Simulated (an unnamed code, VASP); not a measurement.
**BiTe in VASP and in the unnamed code**

```xyz
6
Lattice="4.5725 0.0000 0.0000 -2.2863 3.9599 0.0000 0.0000 0.0000 24.3337" Properties=species:S:1:pos:R:3 pbc="T T T"
Te    0.0000    2.6400    7.5000
Te    0.0000    0.0000   11.2335
Te    2.2863    1.3200   14.9669
Bi    2.2863    1.3200    9.3667
Bi    0.0000    2.6400   13.1002
Bi    0.0000    0.0000   16.8337
```

Alike in both runs: task single point; functional r2SCAN; k mesh 9 × 9 × 1; occupations gaussian, width 0.5 eV; no spin polarisation.

```csv
,VASP,unnamed code
version,VASP 6.6.1,unnamed code
potentials or method,"VASP PAW PBE potentials, release 64 (Te, Bi_d)","scalar-relativistic, plane waves, PAW"
plane-wave cutoff (eV),520,500
valence electrons in the cell,63,93
```

```csv
,VASP,unnamed code,unnamed code less VASP
gap on the k mesh at the Fermi level (eV),none,none,-
rms of the force components (eV/Å),0.393,0.395,+0.0019
```

VASP's potentials were made for PBE, not for r2SCAN. A gap of «none» marks a metal or a gap that the smearing closes. The functional is the same, so the differences come from potentials, cutoffs and numerics. VASP's potentials hold 63 valence electrons a cell and the unnamed code's 93, so a difference there can come from the potentials and not from the codes.

Spin-orbit coupling is off throughout.

Run times:

|  | VASP | unnamed code |
| --- | --- | --- |
| wall time | not given | 69 s |
| run on | 1 core | 1 thread |
| processor | Intel Xeon Platinum 8259CL (Skylake/Cascade Lake) | Intel Xeon at 2.7 GHz |
| launch command | `mpirun -np 1 vasp_std > vasp.out` | `dft run input.yaml --threads 1 --pin off --max-ram 2560MiB --backend cpu --events-out ev --progress --plain --runs-dir out` |

Each time is that of a single run on a host shared with other jobs, which can slow it. A time includes anything else that the run computed. The unnamed code was a development build. These times show the scale of the cost.
